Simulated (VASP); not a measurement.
# YSb (zincblende type) (F-43m) in VASP: further runs

Runs on YSb (zincblende type). Level: LDA. Tasks: single point, relaxation of cell and atoms.

Everything below comes from runs of VASP 6.6.1. Logs are shortened: lines on timing, memory, paths and dates and some standing lists are left out, and cuts for length are marked.

## (1) The cell of the first run

It takes space group F-43m (No. 216, cubic). The conventional cell has a = 6.676 Å, b = 6.676 Å, c = 6.676 Å, α = 90.00°, β = 90.00°, γ = 90.00°. Y (site symmetry -43m) has 4 Sb at 2.89 Å within 3.8 Å. Sb (site symmetry -43m) has 4 Y at 2.89 Å within 3.8 Å.

## (2) Single point, LDA (37.20 Å³/atom)

The input, INCAR:

```
  ALGO = Normal
  EDIFF = 1E-6
  ENCUT = 500
  GGA = CA
  GGA_COMPAT = F
  ISIF = 2
  ISMEAR = -1
  LASPH = T
  LCHARG = F
  LREAL = F
  LWAVE = F
  NBANDS = 15
  NELM = 120
  PREC = Accurate
  SIGMA = 0.1
```

The input, KPOINTS:

```
k-points
0
Gamma
  12 12 12
```

The input, POSCAR:

```
YSb
1.0
    0.0000000000      3.3382484322      3.3382484322
    3.3382484322      0.0000000000      3.3382484322
    3.3382484322      3.3382484322      0.0000000000
Y Sb
1 1
Direct
    0.0000000000      0.0000000000      0.0000000000
    0.2500000000      0.2500000000      0.2500000000
```

Potentials or basis: VASP PAW LDA potentials, release 64 (Y_sv, Sb).

Command:

```bash
> cat potpaw_LDA.64/Y_sv/POTCAR potpaw_LDA.64/Sb/POTCAR > POTCAR
> mpirun -np 1 vasp_std > vasp.out
```

OUTCAR:

```text
EDIFF = 1E-6
   ENCUT = 500
   GGA = CA
   ISIF = 2
   ISMEAR = -1
   LASPH = T
   LREAL = F
   NELM = 120
   PREC = Accurate

 ion  position               nearest neighbor table
   1  0.000  0.000  0.000-   2 2.89   2 2.89   2 2.89   2 2.89
   2  0.250  0.250  0.250-   1 2.89   1 2.89   1 2.89   1 2.89

  LATTYP: Found a face centered cubic cell.
 ALAT       =     6.6764968644

  Lattice vectors:

 A1 = (   0.0000000000,   3.3382484322,   3.3382484322)
 A2 = (   3.3382484322,   0.0000000000,   3.3382484322)
 A3 = (   3.3382484322,   3.3382484322,   0.0000000000)

Analysis of symmetry for initial positions (statically):
=====================================================================
 Subroutine PRICEL returns:
 Original cell was already a primitive cell.

 Routine SETGRP: Setting up the symmetry group for a
 face centered cubic supercell.

 Subroutine GETGRP returns: Found 24 space group operations
 (whereof 24 operations were pure point group operations)
 out of a pool of 48 trial point group operations.

The static configuration has the point symmetry T_d .

Analysis of symmetry for dynamics (positions and initial velocities):
=====================================================================
 Subroutine PRICEL returns:
 Original cell was already a primitive cell.

 Routine SETGRP: Setting up the symmetry group for a
 face centered cubic supercell.

 Subroutine GETGRP returns: Found 24 space group operations
 (whereof 24 operations were pure point group operations)
 out of a pool of 48 trial point group operations.

The dynamic configuration has the point symmetry T_d .

 Subroutine INISYM returns: Found 24 space group operations
 (whereof 24 operations are pure point group operations),
 and found     1 'primitive' translations

----------------------------------------------------------------------------------------

                                     Primitive cell

  volume of cell :      74.4022

  direct lattice vectors                    reciprocal lattice vectors
     0.000000000  3.338248432  3.338248432    -0.149779146  0.149779146  0.149779146
     3.338248432  0.000000000  3.338248432     0.149779146 -0.149779146  0.149779146
     3.338248432  3.338248432  0.000000000     0.149779146  0.149779146 -0.149779146

  length of vectors
     4.720996207  4.720996207  4.720996207     0.259425091  0.259425091  0.259425091

  position of ions in fractional coordinates (direct lattice)
     0.000000000  0.000000000  0.000000000
     0.250000000  0.250000000  0.250000000

  ion indices of the primitive-cell ions
[... 86 lines left out ...]
   NELECT =      16.0000    total number of electrons
   NUPDOWN=      -1.0000    fix difference up-down
   EMIN   =  10.00;   EMAX   =-10.00  energy-range for DOS
   EFERMI =   0.00;   METHOD = LEGACY
   ISMEAR =    -1;   SIGMA  =   0.10  broadening in eV -4-tet -1-fermi 0-gaus
   EFERMI_NEDOS =   21; number of points for ismear=-14 and -15
   IALGO  =     38    algorithm
   IMIX   =      4    mixing-type and parameters
     AMIX     =   0.40;   BMIX     =  1.00
     AMIX_MAG =   1.60;   BMIX_MAG =  1.00
  volume/ion in A,a.u.               =      37.20       251.05
  Fermi-wavevector in a.u.,A,eV,Ry     =   0.980813  1.853468 13.088722  0.961994
  Thomas-Fermi vector in A             =   2.111772
   LORBIT       =      0    0 simple, 1 ext, 2 COOP (PROOUT), +10 PAW based schemes
   GGA     = CA    functional components
   LHFCALC =     F    Hartree Fock is set to
   AEXX    =    0.0000 exact exchange contribution
   IVDW    =     0    specifies the selected vdW correction
   LEPSILON=     F    determine dielectric tensor
   LRPA    =     F    only Hartree local field effects (RPA)
 non-spin polarized calculation
  energy-cutoff  :      500.00
  volume of cell :       74.40
 maximum number of plane-waves:      1917
   NGX = 17   NGY = 17   NGZ = 17

 number of electron      16.0000000 magnetization

 Free energy of the ion-electron system (eV)
  ---------------------------------------------------
  ext. energy  EPLUGINS =         0.00000000
  ---------------------------------------------------
  free energy    TOTEN  =       -12.84573147 eV

  energy without entropy =      -12.84512526  energy(sigma->0) =      -12.84542836

 E-fermi :   2.9047     XC(G=0):  -8.6985

 val. band max:        2.2451255611   @ k =   0.5000   0.5000   0.0000
 cond. band min:       3.4687284608   @ k =   0.5000   0.5000   0.0000
 fundamental gap:      1.2236028997
 Fermi energy:         2.9046835355

 k-point     1 :       0.0000    0.0000    0.0000
  band No.  band energies     occupation
      1     -39.6050      2.00000
      2     -19.7312      2.00000
      3     -19.7312      2.00000
      4     -19.7312      2.00000
      5      -6.0513      2.00000
      6       1.5298      2.00000
      7       1.5298      2.00000
      8       1.5298      2.00000
      9       4.9991      0.00000
     10       4.9991      0.00000
     11       5.2478      0.00000
     12       8.7939      0.00000
     13       8.7939      0.00000
     14       8.7939      0.00000
[... 401 lines left out ...]
      2     -19.7884      2.00000
      3     -19.7492      2.00000
      4     -19.7420      2.00000
      5      -5.2898      2.00000
      6       0.4863      2.00000
      7       1.4627      2.00000
      8       1.9024      1.99991
      9       4.6003      0.00000
     10       5.0656      0.00000
     11       5.3579      0.00000
     12       6.7955      0.00000
     13       7.0441      0.00000
     14       7.8797      0.00000
     15      10.7040      0.00000

 [... further k-points ...]

------------------------ aborting loop because EDIFF is reached ----------------------------------------

  FORCE on cell =-STRESS in cart. coord.  units (eV):
  Direction    XX          YY          ZZ          XY          YZ          ZX
  --------------------------------------------------------------------------------------
  -------------------------------------------------------------------------------------
  Total        1.1821904      1.1821904      1.1821904     -0.0000000      0.0000000     -0.0000000
  in kB       25.4572837     25.4572837     25.4572837     -0.0000000      0.0000000     -0.0000000
  external PRESSURE =      25.4572837 kB  Pullay stress =       0.0000000 kB

 VOLUME and BASIS-vectors are now :
 -----------------------------------------------------------------------------
  energy-cutoff  :      500.00
  volume of cell :       74.40
      direct lattice vectors                 reciprocal lattice vectors
     0.000000000  3.338248432  3.338248432    -0.149779146  0.149779146  0.149779146
     3.338248432  0.000000000  3.338248432     0.149779146 -0.149779146  0.149779146
     3.338248432  3.338248432  0.000000000     0.149779146  0.149779146 -0.149779146

 POSITION                                       TOTAL-FORCE (eV/Angst)
 -----------------------------------------------------------------------------------
      0.00000      0.00000      0.00000         0.000000      0.000000      0.000000
      1.66912      1.66912      1.66912        -0.000000     -0.000000     -0.000000
 -----------------------------------------------------------------------------------
    total drift:                                0.000000      0.000000      0.000000

  FREE ENERGIE OF THE ION-ELECTRON SYSTEM (eV)
  ---------------------------------------------------
  free  energy   TOTEN  =       -12.8457314696 eV

  energy  without entropy=      -12.8451252588  energy(sigma->0) =      -12.84542836
```

OSZICAR:

```text
N       E                     dE             d eps       ncg     rms          rms(c)
DAV:   1     0.554405241931E+02    0.55441E+02   -0.67422E+03  2160   0.911E+02
DAV:   2    -0.101803638199E+02   -0.65621E+02   -0.60985E+02  2861   0.185E+02
DAV:   3    -0.137812266047E+02   -0.36009E+01   -0.35537E+01  3289   0.343E+01
DAV:   4    -0.139272107775E+02   -0.14598E+00   -0.14584E+00  2888   0.661E+00
DAV:   5    -0.139298978382E+02   -0.26871E-02   -0.26869E-02  3163   0.854E-01    0.264E+01
DAV:   6    -0.129333329847E+02    0.99656E+00   -0.14115E+00  2524   0.594E+00    0.188E+01
DAV:   7    -0.128848159819E+02    0.48517E-01   -0.86939E-01  2897   0.463E+00    0.367E+00
DAV:   8    -0.128496107458E+02    0.35205E-01   -0.28497E-01  2531   0.299E+00    0.734E-01
DAV:   9    -0.128463524376E+02    0.32583E-02   -0.12694E-02  2412   0.783E-01    0.273E-01
DAV:  10    -0.128457933493E+02    0.55909E-03   -0.25770E-03  2776   0.285E-01    0.214E-01
DAV:  11    -0.128457483870E+02    0.44962E-04   -0.25340E-04  2433   0.134E-01    0.115E-01
DAV:  12    -0.128457350793E+02    0.13308E-04   -0.16715E-05  3095   0.278E-02    0.356E-02
DAV:  13    -0.128457312174E+02    0.38618E-05   -0.33725E-05  2689   0.335E-02    0.127E-02
DAV:  14    -0.128457314696E+02   -0.25220E-06   -0.37436E-06  2657   0.106E-02
   1 F= -.12845731E+02 E0= -.12845428E+02  d E =-.606211E-03
```

stdout:

```text
POSCAR found type information on POSCAR Y Sb
 POSCAR found :  2 types and       2 ions
 scaLAPACK will be used
 LDA part: xc-table for (Slater(with rela. corr.)+CA(PZ))
 , standard interpolation
 POSCAR, INCAR and KPOINTS ok, starting setup
 FFT: planning ... GRIDC
 FFT: planning ... GRID_SOFT
 FFT: planning ... GRID
 WAVECAR not read
 entering main loop
```

Run time: 62 s. Hardware: 1 thread of Intel Xeon 8481C, shared host; peak memory 0.24 GiB.

What came out:

| Item | Value |
| --- | --- |
| Free energy | -12.8457 eV |
| Pressure | 2.5 GPa |
| Band gap on the k mesh | 1.22 eV |

Levels at points of the mesh, in eV from the valence-band top:
| k point | band 4 | band 5 | band 6 | band 7 | band 8 | band 9 | band 10 | band 11 | band 12 | band 13 |
| --- | --- | --- | --- | --- | --- | --- | --- | --- | --- | --- |
| (0.00, 0.00, 0.00) | -21.98 | -8.30 | -0.72 | -0.72 | -0.72 | 2.75 | 2.75 | 3.00 | 6.55 | 6.55 |
| (0.50, 0.00, 0.00) | -21.98 | -7.60 | -1.94 | -0.44 | -0.44 | 2.86 | 3.05 | 3.05 | 4.60 | 4.60 |
| (0.50, 0.50, 0.00) | -22.00 | -7.36 | -2.17 | 0.00 | 0.00 | 1.22 | 2.74 | 3.42 | 3.64 | 3.64 |

Caveat: spin-orbit coupling is left out, which moves the levels of the heavy elements.

## (3) Relaxation of cell and atoms, LDA

This run uses another cell than the first one, of 30.00 Å³/atom.

The input, INCAR:

```
ALGO     = Normal         # electronic algorithm
EDIFF    = 1E-7           # SCF threshold, eV
EDIFFG   = -0.005         # ionic threshold
ENCUT    = 500            # plane-wave cutoff, eV
GGA      = CA             # functional
GGA_COMPAT= False        
IBRION   = 2              # ionic algorithm
ISIF     = 3              # what is computed and relaxed
ISMEAR   = -1             # smearing method
LASPH    = True           # aspherical terms in the spheres
LCHARG   = False          # write CHGCAR
LREAL    = False          # projectors in reciprocal space
LWAVE    = False          # write WAVECAR
NELM     = 120            # most SCF steps
NELMIN   = 4            
NSW      = 60             # ionic steps
PREC     = Accurate       # precision mode
SIGMA    = 0.1            # smearing width, eV
```

KPOINTS is that of step 2.

The input, POSCAR:

```
YSb
1.0
    0.0000000000      3.1072325060      3.1072325060
    3.1072325060      0.0000000000      3.1072325060
    3.1072325060      3.1072325060      0.0000000000
Y Sb
1 1
Direct
    0.0000000000      0.0000000000      0.0000000000
    0.2500000000      0.2500000000      0.2500000000
```

Potentials or basis: VASP PAW LDA potentials, release 64 (Y_sv, Sb).

Command:

```bash
> cat potpaw_LDA.64/Y_sv/POTCAR potpaw_LDA.64/Sb/POTCAR > POTCAR
> mpirun -np 1 vasp_std > vasp.out
```

Run time: 4.3 min. Hardware: 1 thread of Intel Xeon 8481C, shared host; peak memory 0.21 GiB.

The run converged. Its results:

- Free energy: -12.8762 eV
- Relaxed volume: 39.27 Å³/atom
- Relaxed cell: a = 4.807 Å, b = 4.807 Å, c = 4.807 Å, α = 60.00°, β = 60.00°, γ = 60.00°
- Space group after relaxing (to 0.1 Å): F-43m (No. 216)
- Energy gained by relaxing: 444.2 meV/atom
- Ionic steps: 19
- Pressure after relaxing: 0.0 GPa
- Band gap on the k mesh: 1.30 eV

Step by step:
```tsv
step	energy change (eV)	largest force (eV/Å)	pressure (GPa)	volume (Å³)
1	0.0000	0.0000	18.99	60.00
2	-0.5007	0.0000	-5.84	96.48
3	-0.8883	0.0000	-0.14	78.79
4	-0.8884	0.0000	0.09	78.38
5	-0.8884	0.0000	0.09	78.38
6	-0.8884	0.0000	0.09	78.39
7	-0.8884	0.0000	0.08	78.39
8	-0.8884	0.0000	0.08	78.39
9	-0.8884	0.0000	0.08	78.39
10	-0.8884	0.0000	0.08	78.39
11	-0.8884	0.0000	0.08	78.39
12	-0.8884	0.0000	0.08	78.39
13	-0.8884	0.0000	0.08	78.39
14	-0.8884	0.0000	0.08	78.39
15	-0.8884	0.0000	0.08	78.40
16	-0.8884	0.0000	0.08	78.41
17	-0.8884	0.0000	0.06	78.42
18	-0.8884	0.0000	0.04	78.46
19	-0.8884	0.0000	0.00	78.54
```

Final structure:
```
Y Sb
1.0
     0.00000    3.39902    3.39902
     3.39902    0.00000    3.39902
     3.39902    3.39902    0.00000
Y Sb
1 1
Direct
  0.00000 0.00000 0.00000
  0.25000 0.25000 0.25000
```

Levels at points of the mesh, in eV from the valence-band top:
```
           k point  band 5  band 6  band 7  band 8  band 9  band 10  band 11  band 12
(0.00, 0.00, 0.00)   -8.14   -0.63   -0.63   -0.63    2.71     2.71     2.84     6.35
(0.50, 0.00, 0.00)   -7.52   -1.83   -0.38   -0.38    2.78     2.98     2.98     4.45
(0.50, 0.50, 0.00)   -7.30   -2.03    0.00    0.00    1.30     2.64     3.34     3.54
```

Caveat: the volume moved by over 15 % at a fixed basis, so the end points are rough; spin-orbit coupling is left out, which moves the levels of the heavy elements. A k mesh can miss the band edges.
